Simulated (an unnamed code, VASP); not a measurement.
Ca: VASP beside the unnamed code

File INCAR:

```
SYSTEM = Ca
PREC = Accurate
ENCUT = 520
EDIFF = 1E-6
ISMEAR = -1
SIGMA = 0.1
LREAL = .FALSE.
LASPH = .TRUE.
NELM = 80
ALGO = Normal
ISIF = 2
LWAVE = .FALSE.
LCHARG = .FALSE.
NBANDS = 11
```

The input KPOINTS:

```
Automatic mesh
0
G
  10 10 10
  0 0 0
```

POSCAR

```
Ca
1.0
    0.0000000000      2.6714532750      2.6714532750
    2.6714532750      0.0000000000      2.6714532750
    2.6714532750      2.6714532750      0.0000000000
Ca
1
Direct
    0.0000000000      0.0000000000      0.0000000000
```

Input for the unnamed code:

```yaml
crystal:
  lattice:
    - [0.0, 2.671453275, 2.671453275]
    - [2.671453275, 0.0, 2.671453275]
    - [2.671453275, 2.671453275, 0.0]
  atoms:
    - { symbol: Ca, position: [0.0, 0.0, 0.0] }
hamiltonian:
  xc: lda
  pseudopotentials:
    kind: paw
    paw:
      Ca: "pseudopotentials/Ca.paw"
basis:
  ecutwfc: 420
  fft_grid_basis: typed
kpoints:
  mp_grid: { grid: [10, 10, 10], shift: [0, 0, 0] }
magnetization:
  spin_polarized: false
scf:
  occupations: { method: fermi_dirac, width: 0.1 }
  lower_state_search: "off"
output:
  stress: true
```

Alike in both runs: task single point; functional LDA; k mesh 10 × 10 × 10; occupations fermi-dirac, width 0.1 eV; no spin polarisation.

```csv
,VASP,unnamed code
version,VASP 6.6.1,unnamed code
potentials or method,"VASP PAW LDA potentials, release 64 (Ca_sv), cutoff 520 eV","plane waves (420 eV) with PAW, scalar-relativistic"
valence electrons in the cell,10,10
```

|  | VASP | unnamed code | unnamed code less VASP |
| --- | --- | --- | --- |
| pressure (GPa) | 0.0 | 0.0 | 0.00 |

LDA's correlation is that of Perdew and Zunger in VASP and of Perdew and Wang (1992) in the unnamed code.

Cost of the runs:

- unnamed code: 0.32 s of wall time on 2 threads of an Intel Xeon 6975P-C (Granite Rapids), started by `dft run input.yaml --threads 2 --pin off --max-ram 5120MiB --backend cpu --events-out ev --progress --plain --runs-dir out`.

Each run was timed once on a shared host, so it is rough. A run may also have computed things that aren't shown. The unnamed code was a development build.
